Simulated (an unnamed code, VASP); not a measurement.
Two plane-wave programs on Ta2W

```
Ta W
1.0
    -1.62505   -2.33773    0.00000
    -4.87515    2.33773    0.00000
    -1.62505    0.00000   -6.88711
Ta W
4 2
Direct
  0.08169 0.08169 0.67325
  0.58169 0.58169 0.67325
  0.41831 0.41831 0.32675
  0.91831 0.91831 0.32675
  0.25000 0.25000 0.00000
  0.75000 0.75000 0.00000
```

Alike in both runs: task single point; functional PBE; k mesh 8 × 4 × 4; occupations gaussian, width 0.2 eV; no spin polarisation.

|  | VASP | unnamed code |
| --- | --- | --- |
| version | VASP 6.6.1 | unnamed code |
| potentials or method | VASP PAW PBE potentials, release 64 (Ta_pv, W_sv) | scalar-relativistic, plane waves, PAW |
| plane-wave cutoff (eV) | 520 | 420 |
| valence electrons in the cell | 72 | 80 |

```tsv
	VASP	unnamed code	unnamed code less VASP
gap on the k mesh at the Fermi level (eV)	none	none	-
pressure (GPa)	0.3	0.1	-0.23
traceless stress, the component that is largest in VASP (GPa)	-0.36	-0.31	+0.050
rms of the force components (eV/Å)	0.009	0.005	-0.0042
```

Atom by atom the forces differ by 0.006 eV/Å (rms over components). A gap of «none» marks a metal or a gap that the smearing closes. VASP's potentials hold 72 valence electrons a cell and the unnamed code's 80, so a difference there can come from the potentials and not from the codes.

Neither program's run includes spin-orbit coupling.

Cost of the runs:

- unnamed code: 13 s of wall time on 1 thread of an Intel Xeon 6975P-C (Granite Rapids), started by `dft run input.yaml --threads 1 --pin off --max-ram 3072MiB --backend cpu --events-out ev --progress --plain --runs-dir out`.

Each run was timed once on a shared host, so it is rough. A time includes anything else that the run computed. The unnamed code was a development build. These times show the scale of the cost.
